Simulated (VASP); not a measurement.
# Sc (Fd-3m) in VASP: notebook

Sc is run at these levels: PBE; tasks: single point.

All numbers are computed with VASP 6.6.1; they aren't measurements. Logs are shortened: lines on timing, memory, paths and dates and some standing lists are left out, and cuts for length are marked.

## 1. The cell of the first run

Symmetry: Fd-3m, No. 227, cubic system. Conventional cell: a = 6.329 Å, b = 6.329 Å, c = 6.329 Å, α = 90.00°, β = 90.00°, γ = 90.00°. Sc (site symmetry -43m) has 4 Sc at 2.74 Å within 3.6 Å.

This isn't the form of Sc at room conditions, which is hcp.

## 2. Single point, PBE (31.69 Å³/atom)

INCAR

```
PREC = Accurate
ENCUT = 520
EDIFF = 1E-6
ISMEAR = -1
SIGMA = 0.03
LREAL = F
LASPH = T
NELM = 100
ALGO = Normal
ISIF = 2
LWAVE = F
LCHARG = T
GGA = PE
LELF = T
LVHAR = T
NBANDS = 18
```

KPOINTS

```
regular mesh
0
Gamma
  10 10 10
```

POSCAR

```
Sc
1.0
    0.0000000000      3.1643531195      3.1643531195
    3.1643531195      0.0000000000      3.1643531195
    3.1643531195      3.1643531195      0.0000000000
Sc
2
Direct
    0.0000000000      0.0000000000      0.0000000000
    0.2500000000      0.2500000000      0.2500000000
```

Potentials or basis: VASP PAW PBE potentials, release 64 (Sc_sv).

Run with:

```
$ cat potpaw_PBE.64/Sc_sv/POTCAR > POTCAR
$ mpirun -np 1 vasp_std > vasp.out
```

OUTCAR:

```text
PREC = Accurate
   ENCUT = 520
   EDIFF = 1E-6
   ISMEAR = -1
   LREAL = F
   LASPH = T
   NELM = 100
   ISIF = 2
   GGA = PE

 ion  position               nearest neighbor table
   1  0.000  0.000  0.000-   2 2.74   2 2.74   2 2.74   2 2.74
   2  0.250  0.250  0.250-   1 2.74   1 2.74   1 2.74   1 2.74

  LATTYP: Found a face centered cubic cell.
 ALAT       =     6.3287062390

  Lattice vectors:

 A1 = (   0.0000000000,   3.1643531195,   3.1643531195)
 A2 = (   3.1643531195,   0.0000000000,   3.1643531195)
 A3 = (   3.1643531195,   3.1643531195,   0.0000000000)

Analysis of symmetry for initial positions (statically):
=====================================================================
 Subroutine PRICEL returns:
 Original cell was already a primitive cell.

 Routine SETGRP: Setting up the symmetry group for a
 face centered cubic supercell.

 Subroutine GETGRP returns: Found 48 space group operations
 (whereof 24 operations were pure point group operations)
 out of a pool of 48 trial point group operations.

The static configuration has the point symmetry T_d .
 The point group associated with its full space group is O_h .

Analysis of symmetry for dynamics (positions and initial velocities):
=====================================================================
 Subroutine PRICEL returns:
 Original cell was already a primitive cell.

 Routine SETGRP: Setting up the symmetry group for a
 face centered cubic supercell.

 Subroutine GETGRP returns: Found 48 space group operations
 (whereof 24 operations were pure point group operations)
 out of a pool of 48 trial point group operations.

The dynamic configuration has the point symmetry T_d .
 The point group associated with its full space group is O_h .

 Subroutine INISYM returns: Found 48 space group operations
 (whereof 24 operations are pure point group operations),
 and found     1 'primitive' translations

----------------------------------------------------------------------------------------

                                     Primitive cell

  volume of cell :      63.3702

  direct lattice vectors                    reciprocal lattice vectors
     0.000000000  3.164353119  3.164353119    -0.158010178  0.158010178  0.158010178
     3.164353119  0.000000000  3.164353119     0.158010178 -0.158010178  0.158010178
     3.164353119  3.164353119  0.000000000     0.158010178  0.158010178 -0.158010178

  length of vectors
     4.475071098  4.475071098  4.475071098     0.273681657  0.273681657  0.273681657

  position of ions in fractional coordinates (direct lattice)
     0.000000000  0.000000000  0.000000000
     0.250000000  0.250000000  0.250000000

  ion indices of the primitive-cell ions
   primitive index   ion index
                 1           1
                 2           2

----------------------------------------------------------------------------------------

 KPOINTS: regular mesh

Automatic generation of k-mesh.
 Grid dimensions read from file:
 generate k-points for:   10   10   10

 Generating k-lattice:

  Cartesian coordinates                     Fractional coordinates (reciprocal lattice)
    -0.015801018  0.015801018  0.015801018     0.100000000  0.000000000  0.000000000
     0.015801018 -0.015801018  0.015801018     0.000000000  0.100000000  0.000000000
     0.015801018  0.015801018 -0.015801018     0.000000000  0.000000000  0.100000000

  Length of vectors
     0.027368166  0.027368166  0.027368166

  Shift w.r.t. Gamma in fractional coordinates (k-lattice)
     0.000000000  0.000000000  0.000000000

 Subroutine IBZKPT returns following result:
 ===========================================

 Found     47 irreducible k-points:

 Following reciprocal coordinates:
            Coordinates               Weight
  0.000000  0.000000  0.000000      1.000000
  0.100000  0.000000  0.000000      8.000000
  0.200000  0.000000  0.000000      8.000000
  0.300000  0.000000  0.000000      8.000000
  0.400000  0.000000  0.000000      8.000000
  0.500000  0.000000  0.000000      4.000000
[... 16 lines left out ...]
  0.300000  0.300000  0.000000      6.000000
  0.400000  0.300000  0.000000     24.000000
 [... further k-points ...]
   k-points           NKPTS =     47   k-points in BZ     NKDIM =     47   number of bands    NBANDS=     18
   number of dos      NEDOS =    301   number of ions     NIONS =      2
   total plane-waves  NPLWV =  46656
   dimension x,y,z NGX =    36 NGY =   36 NGZ =   36
   dimension x,y,z NGXF=    72 NGYF=   72 NGZF=   72
   ions per type =               2
   NGX,Y,Z   is equivalent  to a cutoff of  13.37, 13.37, 13.37 a.u.
   NGXF,Y,Z  is equivalent  to a cutoff of  26.75, 26.75, 26.75 a.u.
 SYSTEM =  unknown system
   PREC   = accura    normal or accurate (medium, high low for compatibility)
   ISTART =      0    job   : 0-new  1-cont  2-samecut
   ICHARG =      2    charge: 1-file 2-atom 10-const
   ISPIN  =      1    spin polarized calculation?
   LNONCOLLINEAR =      F non collinear calculations
   LSORBIT =      F    spin-orbit coupling
   LASPH  =      T    aspherical Exc in radial PAW
   ENCUT  =  520.0 eV  38.22 Ry    6.18 a.u.   8.32  8.32  8.32*2*pi/ulx,y,z
   NELM   =    100;   NELMIN=  2; NELMDL= -5     # of ELM steps
   EDIFF  = 0.1E-05   stopping-criterion for ELM
   LREAL  =      F    real-space projection
   EDIFFG = 0.1E-04   stopping-criterion for IOM
   NSW    =      0    number of steps for IOM
   IBRION =     -1    ionic relax: 0-MD 1-quasi-New 2-CG
   NFREE  =      0    steps in history (QN), initial steepest desc. (CG)
   ISIF   =      2    stress and relaxation
   ISYM   =      2    0-nonsym 1-usesym 2-fastsym
   POTIM  = 0.5000    time-step for ionic-motion
   TEBEG  =    0.0;   TEEND  =   0.0 temperature during run
   PSTRESS=    0.0 pullay stress
   NELECT =      22.0000    total number of electrons
   NUPDOWN=      -1.0000    fix difference up-down
   EMIN   =  10.00;   EMAX   =-10.00  energy-range for DOS
   EFERMI =   0.00;   METHOD = LEGACY
   ISMEAR =    -1;   SIGMA  =   0.03  broadening in eV -4-tet -1-fermi 0-gaus
   EFERMI_NEDOS =   21; number of points for ismear=-14 and -15
   IALGO  =     38    algorithm
   IMIX   =      4    mixing-type and parameters
     AMIX     =   0.40;   BMIX     =  1.00
     AMIX_MAG =   1.60;   BMIX_MAG =  1.00
  volume/ion in A,a.u.               =      31.69       213.82
  Fermi-wavevector in a.u.,A,eV,Ry     =   1.150591  2.174301 18.012188  1.323859
  Thomas-Fermi vector in A             =   2.287253
   LORBIT       =      0    0 simple, 1 ext, 2 COOP (PROOUT), +10 PAW based schemes
   GGA     = PE    functional components
   LHFCALC =     F    Hartree Fock is set to
   AEXX    =    0.0000 exact exchange contribution
   IVDW    =     0    specifies the selected vdW correction
   LEPSILON=     F    determine dielectric tensor
   LRPA    =     F    only Hartree local field effects (RPA)
 non-spin polarized calculation
  energy-cutoff  :      520.00
  volume of cell :       63.37
 maximum number of plane-waves:      1731
 NGX is ok and might be reduce to    36
   NGX = 17   NGY = 17   NGZ = 17

 number of electron      22.0000001 magnetization

 Free energy of the ion-electron system (eV)
  ---------------------------------------------------
  ext. energy  EPLUGINS =         0.00000000
  ---------------------------------------------------
  free energy    TOTEN  =        -8.51412398 eV

  energy without entropy =       -8.50120877  energy(sigma->0) =       -8.50766638

 E-fermi :   2.1550     XC(G=0):  -8.7069

 val. band max:        2.1333193791   @ k =   0.5000   0.1000   0.0000
 cond. band min:       2.1721790499   @ k =   0.3000   0.1000   0.0000
 fundamental gap:      0.0388596709
 Fermi energy:         2.1550317345

 k-point     1 :       0.0000    0.0000    0.0000
  band No.  band energies     occupation
      1     -47.7273      2.00000
      2     -47.4405      2.00000
      3     -26.5212      2.00000
      4     -26.5212      2.00000
      5     -26.5212      2.00000
      6     -26.0357      2.00000
[... 10 lines left out ...]
     17       3.8570      0.00000
     18       5.8618      0.00000

 k-point     2 :       0.1000    0.0000    0.0000
  band No.  band energies     occupation
      1     -47.7221      2.00000
      2     -47.4458      2.00000
      3     -26.5272      2.00000
      4     -26.5272      2.00000
      5     -26.5211      2.00000
      6     -26.0370      2.00000
[... 10 lines left out ...]
     17       3.8466      0.00000
     18       5.8517      0.00000

 k-point     3 :       0.2000    0.0000    0.0000
  band No.  band energies     occupation
      1     -47.7075      2.00000
      2     -47.4607      2.00000
      3     -26.5424      2.00000
      4     -26.5424      2.00000
      5     -26.5210      2.00000
      6     -26.0402      2.00000
[... 10 lines left out ...]
     17       3.8762      0.00000
     18       5.8118      0.00000

 k-point     4 :       0.3000    0.0000    0.0000
  band No.  band energies     occupation
      1     -47.6866      2.00000
      2     -47.4820      2.00000
      3     -26.5599      2.00000
      4     -26.5599      2.00000
      5     -26.5214      2.00000
      6     -26.0435      2.00000
[... 375 lines left out ...]
      4     -26.5606      2.00000
      5     -26.4786      2.00000
      6     -26.0841      2.00000
[... 10 lines left out ...]
     17       4.2326      0.00000
     18       5.2761      0.00000

 k-point    23 :       0.3000    0.3000    0.0000
  band No.  band energies     occupation
      1     -47.6687      2.00000
      2     -47.5001      2.00000
      3     -26.6012      2.00000
      4     -26.6012      2.00000
      5     -26.4253      2.00000
      6     -26.1420      2.00000
[... 10 lines left out ...]
     17       4.2421      0.00000
     18       5.0325      0.00000

 k-point    24 :       0.4000    0.3000    0.0000
  band No.  band energies     occupation
      1     -47.6481      2.00000
      2     -47.5209      2.00000
      3     -26.6185      2.00000
      4     -26.6138      2.00000
      5     -26.3964      2.00000
      6     -26.1720      2.00000
[... 10 lines left out ...]
     17       4.4615      0.00000
     18       4.8881      0.00000

 [... further k-points ...]

------------------------ aborting loop because EDIFF is reached ----------------------------------------

  FORCE on cell =-STRESS in cart. coord.  units (eV):
  Direction    XX          YY          ZZ          XY          YZ          ZX
  --------------------------------------------------------------------------------------
  -------------------------------------------------------------------------------------
  Total        0.4275927      0.4275927      0.4275927     -0.0000000      0.0000000     -0.0000000
  in kB       10.8107554     10.8107554     10.8107554     -0.0000000      0.0000000     -0.0000000
  external PRESSURE =      10.8107554 kB  Pullay stress =       0.0000000 kB

 VOLUME and BASIS-vectors are now :
 -----------------------------------------------------------------------------
  energy-cutoff  :      520.00
  volume of cell :       63.37
      direct lattice vectors                 reciprocal lattice vectors
     0.000000000  3.164353119  3.164353119    -0.158010178  0.158010178  0.158010178
     3.164353119  0.000000000  3.164353119     0.158010178 -0.158010178  0.158010178
     3.164353119  3.164353119  0.000000000     0.158010178  0.158010178 -0.158010178

 POSITION                                       TOTAL-FORCE (eV/Angst)
 -----------------------------------------------------------------------------------
      0.00000      0.00000      0.00000        -0.000000     -0.000000     -0.000000
      1.58218      1.58218      1.58218         0.000000      0.000000      0.000000
 -----------------------------------------------------------------------------------
    total drift:                                0.000000      0.000000      0.000000

  FREE ENERGIE OF THE ION-ELECTRON SYSTEM (eV)
  ---------------------------------------------------
  free  energy   TOTEN  =        -8.5141239836 eV

  energy  without entropy=       -8.5012087739  energy(sigma->0) =       -8.50766638
```

It took 66 s on 1 thread of Intel Xeon 8259CL, shared host; peak memory 0.22 GiB.

Results:

| Property | Result |
| --- | --- |
| Free energy | -8.5141 eV |
| Pressure | 1.1 GPa |
| Band gap on the k mesh | zero (bands 11 and 12 overlap by 0.52 eV) |

## 3. Single point, PBE (32.68 Å³/atom)

This run uses another cell than the first one, of 32.68 Å³/atom.

INCAR

```
SYSTEM = Sc
  PREC = Accurate
  ENCUT = 520
  EDIFF = 1E-7
  ISMEAR = -1
  SIGMA = 0.03
  LREAL = .FALSE.
  LASPH = .TRUE.
  NELM = 80
  ALGO = Normal
  ISIF = 2
  LWAVE = .FALSE.
  LCHARG = .TRUE.
  GGA = PE
  LELF = .TRUE.
  LVHAR = .TRUE.
  NBANDS = 18
```

KPOINTS

```
regular mesh
0
G
  10 10 10
  0 0 0
```

POSCAR

```
Sc
1.0
    0.0000000000      3.1970977868      3.1970977868
    3.1970977868      0.0000000000      3.1970977868
    3.1970977868      3.1970977868      0.0000000000
Sc
2
Direct
    0.0000000000      0.0000000000      0.0000000000
    0.2500000000      0.2500000000      0.2500000000
```

Potentials or basis: VASP PAW PBE potentials, release 64 (Sc_sv).

Run with:

```
$ cat potpaw_PBE.64/Sc_sv/POTCAR > POTCAR
$ mpirun -np 1 vasp_std > vasp.out
```

It took 82 s on 1 thread of Intel Xeon 8259CL, shared host; peak memory 0.22 GiB.

The run converged. Its results:

* Free energy: -8.5241 eV
* Pressure: 0.4 GPa
* Band gap on the k mesh: zero (bands 11 and 12 overlap by 0.50 eV)

Levels at points of the mesh, in eV from the Fermi level:
| k point | band 9 | band 10 | band 11 | band 12 | band 13 | band 14 |
| --- | --- | --- | --- | --- | --- | --- |
| (0.00, 0.00, 0.00) | -4.15 | -0.04 | -0.04 | 0.23 | 0.23 | 0.23 |
| (0.50, 0.00, 0.00) | -1.84 | -1.02 | -0.08 | -0.08 | 0.34 | 0.34 |
| (0.50, 0.50, 0.00) | -1.11 | -1.11 | -0.15 | -0.15 | 0.45 | 0.45 |

[end of part 1 of 2]
